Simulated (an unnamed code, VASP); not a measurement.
Two plane-wave programs on SnO2

```xyz
6
Lattice="-2.0001 2.0001 5.1237 2.0001 -2.0001 5.1237 2.0001 2.0001 -5.1237" Properties=species:S:1:pos:R:3 pbc="T T T"
Sn    0.0000    2.0308    2.6013
Sn    0.0000    0.0000    0.0000
O     0.0000    0.0000    8.1623
O     0.0000    2.0001    4.6469
O     0.0000    0.0000    2.0851
O     0.0000    2.0001    0.4767
```

Alike in both runs: task single point; functional r2SCAN; k mesh 10 × 10 × 10; occupations gaussian, width 0.05 eV; no spin polarisation.

```csv
,VASP,unnamed code
version,VASP 6.6.1,unnamed code
potentials or method,"VASP PAW PBE potentials, release 64 (Sn_d, O)","scalar-relativistic, plane waves, PAW"
plane-wave cutoff (eV),520,500
valence electrons in the cell,52,52
```

```csv
,VASP,unnamed code,unnamed code less VASP
gap on the k mesh at the Fermi level (eV),2.29,2.27,-0.024
least direct gap on the mesh (eV),2.61,2.59,-0.025
pressure (GPa),0.3,-0.7,-0.99
"traceless stress, the component that is largest in VASP (GPa)",1.70,1.82,+0.119
rms of the force components (eV/Å),0.323,0.314,-0.0092
```

VASP's potentials were made for PBE, not for r2SCAN. Atom by atom the forces differ by 0.023 eV/Å (rms over components).

Run times:

|  | VASP | unnamed code |
| --- | --- | --- |
| wall time | not given | 92 s |
| run on | 1 core | 2 threads |
| processor | virtual AMD Turin | Arm Neoverse V1 |
| launch command | `mpirun -np 1 vasp_std > vasp.out` | `dft run input.yaml --threads 2 --pin off --max-ram 5120MiB --backend cpu --events-out ev --progress --plain --runs-dir out` |

Each run was timed once on a host shared with other jobs, which can slow it. A time includes anything else that the run computed. The unnamed code was a development build. These times show the scale of the cost.
